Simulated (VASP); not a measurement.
# Zn16HS16 (a cell with a defect): single point with PBE

System: Zn16HS16 (a cell with a defect).

```
Zn S H
1.0
    -5.44366    5.44366   -5.44366
     5.44366    5.44366    5.44366
     5.44366   -5.44366   -5.44366
Zn S H
16 16 1
Direct
  0.99795 0.99870 0.03517
  0.99793 0.24569 0.75021
  0.99793 0.50124 0.49470
  0.99795 0.78613 0.24769
  0.24495 0.99869 0.75023
  0.24982 0.25057 0.49954
  0.24493 0.50125 0.24767
  0.25862 0.75177 0.00075
  0.50047 0.99868 0.49471
  0.50049 0.24567 0.24769
  0.49483 0.49558 0.99920
  0.49483 0.75014 0.74458
  0.78545 0.99870 0.24768
  0.75097 0.25935 0.00072
  0.74944 0.49558 0.74457
  0.75099 0.75176 0.50836
  0.99904 0.99979 0.76012
  0.00520 0.25902 0.50800
  0.99902 0.51112 0.24877
  0.00258 0.73868 0.98768
  0.25825 0.00594 0.50800
  0.25826 0.25902 0.25492
  0.24719 0.49765 0.99778
  0.24721 0.74879 0.74665
  0.51038 0.99978 0.24880
  0.49690 0.24795 0.99780
  0.50359 0.50431 0.75334
  0.49689 0.74878 0.49695
  0.73792 0.00332 0.98766
  0.74805 0.24795 0.74664
  0.74803 0.49765 0.49694
  0.73793 0.73868 0.25233
  0.98461 0.98535 0.23433
```

```json
{
 "Program": "VASP 6.6.1",
 "Task": "single point",
 "Functional": "PBE",
 "Potentials or basis": "VASP PAW PBE potentials, release 64 (Zn, S, H)",
 "Cutoff": "400 eV",
 "k mesh": "1 × 1 × 1",
 "Occupations": "fermi-dirac, width 0.01 eV",
 "Spin": "no spin polarisation"
}
```

- Largest force: 0.008 eV/Å

Forces in eV/Å, atoms in the order of the input:
```
Zn   0.003 -0.003 -0.001
Zn  -0.002 -0.003 -0.001
Zn  -0.002  0.001  0.003
Zn   0.001  0.001  0.004
Zn   0.000 -0.003  0.002
Zn   0.002  0.002  0.000
Zn   0.000 -0.002  0.003
Zn   0.002  0.001 -0.002
Zn  -0.003  0.001  0.002
Zn  -0.003 -0.002  0.000
Zn  -0.001 -0.002  0.000
Zn  -0.001  0.000  0.001
Zn  -0.003  0.002 -0.001
Zn   0.001  0.001 -0.002
Zn  -0.002 -0.001  0.001
Zn   0.001  0.002 -0.002
S    0.004 -0.005 -0.004
S    0.005  0.000  0.000
S    0.004  0.004  0.005
S   -0.007  0.000 -0.001
S    0.000  0.000 -0.005
S    0.000  0.005 -0.001
S    0.000  0.000  0.000
S    0.000 -0.001  0.000
S   -0.006  0.004 -0.003
S   -0.001  0.000  0.000
S    0.001  0.002 -0.001
S   -0.001  0.000  0.000
S    0.000  0.000  0.007
S    0.000 -0.001  0.000
S    0.000  0.000  0.000
S    0.000 -0.007 -0.001
H    0.004  0.004 -0.004
```

Levels at points of the mesh, in eV from the Fermi level:
| k point | band 142 | band 143 | band 144 | band 145 | band 146 | band 147 | band 148 | band 149 |
| --- | --- | --- | --- | --- | --- | --- | --- | --- |
| (0.00, 0.00, 0.00) | -0.50 | -0.46 | -0.46 | -0.27 | 1.73 | 2.98 | 2.98 | 3.47 |

Wall time 2.2 min on 1 thread of Intel Xeon 8481C, with other jobs on the host, peak memory 0.58 GiB.

Caveat: the k points lie up to 0.82 Å⁻¹ apart, too coarse for converged energies, forces and pressures; the cell carries a net charge on a neutralising background, which shifts energy and pressure; the cell is charged against a uniform background, so pressure and absolute levels hang on convention.
